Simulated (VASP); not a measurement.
NaTiO2: single point with LDA

Crystal: NaTiO2.

```
CELL_PARAMETERS angstrom
0.00000 2.91760 0.00000
2.71867 -1.45880 0.00000
-0.72159 1.45880 -5.34145
ATOMIC_POSITIONS crystal
O 0.27800 0.76100 0.20500
O 0.72200 0.23900 0.79500
Ti 0.00000 0.00000 0.00000
Na 0.50000 0.50000 0.50000
```

* Program: VASP 6.6.1
* Task: single point
* Functional: LDA
* Potentials or basis: VASP PAW LDA potentials, release 64 (O, Ti_sv, Na_pv)
* Cutoff: 600 eV
* k mesh: 7 × 7 × 7
* Occupations: fermi-dirac, width 0.1 eV
* Spin: no spin polarisation
* Dipole correction: no
* Further INCAR settings: ALGO = Normal; EDIFF = 1e-06; NBANDS = 24

```
Pressure               : -4.5 GPa
Largest force          : 0.814 eV/Å
Band gap on the k mesh : zero (an odd number of electrons rules out a gap without spin polarisation)
```

Forces on the atoms (eV/Å):
```
O   -0.691  0.000 -0.430
O    0.691  0.000  0.430
Ti   0.000  0.000  0.000
Na   0.000  0.000  0.000
```

Stress tensor (GPa, compression positive):
```
-15.61   0.00   5.92
  0.00   1.83   0.00
  5.92   0.00   0.33
```

Levels at points of the mesh, in eV from the Fermi level:
```csv
k point,band 12,band 13,band 14,band 15,band 16,band 17,band 18,band 19
"(0.00, 0.00, 0.00)",-6.17,-4.30,-3.98,-3.79,0.04,0.18,0.95,1.54
```

Wall time 3.3 min on 1 thread of Intel Xeon 8259CL, with other jobs on the host, peak memory 0.24 GiB.

Caveat: the stress differs along the axes, from -16 to 2 GPa; an odd number of electrons without spin polarisation forces a metal; a magnetic or distorted state may lie lower; semilocal functionals often make such compounds metallic where correlation or magnetic order opens a gap, which also shifts bond lengths.
